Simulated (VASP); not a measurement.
Crystal: HfH3F.

```
Hf H F
1.0
     3.49715    0.00000    0.00000
     0.00000    3.49715    0.00000
     0.00000    0.00000    3.63781
Hf H F
1 3 1
Direct
  0.00000 0.00000 0.00000
  0.00000 0.00000 0.50000
  0.50000 0.00000 0.00000
  0.00000 0.50000 0.00000
  0.50000 0.50000 0.50000
```

The cell was generated, and may not be a known phase.

| Item | Value |
| --- | --- |
| Program | VASP 6.6.1 |
| Task | relaxation of cell and atoms |
| Functional | PBE |
| Potentials or basis | VASP PAW PBE potentials, release 64 (Hf_pv, H, F) |
| Cutoff | 600 eV |
| k mesh | 6 × 6 × 6 |
| Occupations | gaussian, width 0.1 eV |
| Spin | no spin polarisation |

At the start: pressure 19.5 GPa; volume 8.90 Å³/atom.

Q: How do energy, volume and symmetry change on relaxing?

A: Over 5 steps the energy falls by 96.5 meV/atom and the volume is 10.47 Å³/atom (+17.7 %); space group P4/mmm (No. 123, to 0.1 Å) before, Pm-3m (No. 221, to 0.1 Å).

Step by step:
| step | energy change (eV) | largest force (eV/Å) | pressure (GPa) | volume (Å³) |
| --- | --- | --- | --- | --- |
| 1 | 0.0000 | 0.0000 | 19.54 | 44.49 |
| 2 | -0.4799 | 0.0000 | 1.11 | 51.82 |
| 3 | -0.4812 | 0.0000 | 0.31 | 52.32 |
| 4 | -0.4811 | 0.0000 | 0.58 | 52.15 |
| 5 | -0.4826 | 0.0000 | 0.25 | 52.35 |

Final structure:
```
Hf H F
1.0
     3.74057    0.00000    0.00000
     0.00000    3.74057    0.00000
     0.00000    0.00000    3.74162
Hf H F
1 3 1
Direct
  0.00000 0.00000 0.00000
  0.00000 0.00000 0.50000
  0.50000 0.00000 0.00000
  0.00000 0.50000 0.00000
  0.50000 0.50000 0.50000
```

Caveat: the volume moved by over 15 % at a fixed basis, so the end points are rough.

The PBE cell relaxation behind this (5 atoms in its input) needed 90 s of wall time on one MPI rank of Intel Xeon 8481C. The command was `mpirun -np 1 vasp_std > vasp.out`. The host was shared with other jobs.
